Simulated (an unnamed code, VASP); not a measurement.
# One calculation of BN, two programs

```
B N
1.0
     2.35087    0.00000    0.00000
    -1.17544    2.03591    0.00000
     0.00000    0.00000    6.87683
B N
2 2
Direct
  0.33333 0.66667 0.25000
  0.66667 0.33333 0.75000
  0.33333 0.66667 0.75000
  0.66667 0.33333 0.25000
```

Alike in both runs: task single point; functional r2SCAN; k mesh 12 × 12 × 4; occupations gaussian, width 0.02 eV; no spin polarisation.

|  | VASP | unnamed code |
| --- | --- | --- |
| version | VASP 6.6.1 | unnamed code |
| potentials or method | VASP PAW PBE potentials, release 64 (B, N) | scalar-relativistic, plane waves, PAW |
| plane-wave cutoff (eV) | 520 | 500 |
| valence electrons in the cell | 16 | 16 |

|  | VASP | unnamed code | unnamed code less VASP |
| --- | --- | --- | --- |
| gap on the k mesh at the Fermi level (eV) | 5.18 | 5.19 | +0.008 |
| least direct gap on the mesh (eV) | 5.88 | 5.80 | -0.080 |

VASP's potentials were made for PBE, not for r2SCAN.

Cost of the runs:

|  | VASP | unnamed code |
| --- | --- | --- |
| wall time | not given | 6.4 s |
| run on | 1 core | 1 thread |
| processor | Intel Xeon 6975P-C (Granite Rapids) | Arm Neoverse V1 |
| launch command | `mpirun -np 1 vasp_std > vasp.out` | `dft run input.yaml --threads 1 --pin off --max-ram 2560MiB --backend cpu --events-out ev --progress --plain --runs-dir out` |

Each run was timed once on a host shared with other jobs, which can slow it. A run may also have computed things that aren't shown. The unnamed code was a development build. These times show the scale of the cost.
